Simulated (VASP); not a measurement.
Here is a VASP 6.6.1 calculation.

File INCAR:

```
SYSTEM = GaAs
  ALGO = Normal
  EDIFF = 1E-6
  ENCUT = 500
  GGA = PE
  GGA_COMPAT = .FALSE.
  ISIF = 2
  ISMEAR = 0
  LASPH = .TRUE.
  LCHARG = .FALSE.
  LREAL = .FALSE.
  LWAVE = .FALSE.
  NBANDS = 26
  NELM = 120
  PREC = Accurate
  SIGMA = 0.1
```

The input KPOINTS:

```
k-points
0
G
  4 4 4
  0 0 0
```

Contents of POSCAR:

```
GaAs
1.0
    4.2143259635      0.0000000000      0.0000000000
    0.0000000000      5.9599570072      0.0000000000
    0.0000000000      0.0000000000      3.9458147367
Ga As
2 2
Direct
    0.0000000000      0.0000000000      0.0000000000
    0.5000000000      0.5000000000      0.4999881000
    0.5000000000      0.2500000000      0.0000000000
    0.0000000000      0.7500000000      0.4999881000
```

Potentials or basis: VASP PAW PBE potentials, release 64 (Ga_d, As).

Run with:

```bash
$ cat potpaw_PBE.64/Ga_d/POTCAR potpaw_PBE.64/As/POTCAR > POTCAR
$ mpirun -np 1 vasp_std > vasp.out
```

Estimate the largest force.

0.353 eV/Å.

What does it give for the band gap on the k mesh?

0.19 eV.

Predict the pressure.

-1.7 GPa.

Stress tensor (GPa, compression positive):
```
-4.53  0.00  0.00
 0.00 -3.60  0.00
 0.00  0.00  3.12
```

Caveat: the stress differs along the axes, from -5 to 3 GPa; semilocal functionals underestimate gaps, and a narrow one can read as zero. A k mesh can miss the band edges.

The PBE single point behind this (4 atoms in its input) needed 38 s of wall time on one MPI rank of Intel Xeon 8259CL. The host was shared, so the time is rough.
